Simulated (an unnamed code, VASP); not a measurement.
# Two plane-wave programs on Hf4Br

```
Hf Br
1.0
     3.78390   -3.97336    0.00000
     3.78390    3.97336    0.00000
     0.00000    0.00000    3.39783
Hf Br
4 1
Direct
  0.81060 0.18940 0.50000
  0.18940 0.81060 0.50000
  0.28520 0.28520 0.00000
  0.71480 0.71480 0.00000
  0.00000 0.00000 0.00000
```

Change from the starting cell: species swapped into the OsCl4 type (Cmmm, No. 65).

Alike in both runs: task single point; functional PBE; k mesh 4 × 4 × 6; occupations gaussian, width 0.1 eV; no spin polarisation.

|  | VASP | unnamed code |
| --- | --- | --- |
| version | VASP 6.6.1 | unnamed code |
| potentials or method | VASP PAW PBE potentials, release 64 (Hf_pv, Br) | scalar-relativistic, plane waves, PAW |
| plane-wave cutoff (eV) | 520 | 420 |
| valence electrons in the cell | 47 | 111 |

|  | VASP | unnamed code | unnamed code less VASP |
| --- | --- | --- | --- |
| gap on the k mesh at the Fermi level (eV) | none | none | - |
| rms of the force components (eV/Å) | 4.745 | 4.779 | +0.0345 |

Atom by atom the forces differ by 0.035 eV/Å (rms over components). A gap of «none» marks a metal or a gap that the smearing closes. With one functional, cell and mesh, what is left measures potentials, basis and numerics. VASP's potentials hold 47 valence electrons a cell and the unnamed code's 111, so a difference there can come from the potentials and not from the codes.

Neither program's run includes spin-orbit coupling.

Cost of the runs:

- unnamed code: 17 s of wall time on 1 thread of an Intel Xeon at 2.5 GHz (Skylake/Cascade Lake), started by `dft run input.yaml --threads 1 --pin off --max-ram 2560MiB --backend cpu --events-out ev --progress --plain --runs-dir out`.

Each time is that of a single run on a host shared with other jobs, which can slow it. A time includes anything else that the run computed. The unnamed code was a development build.
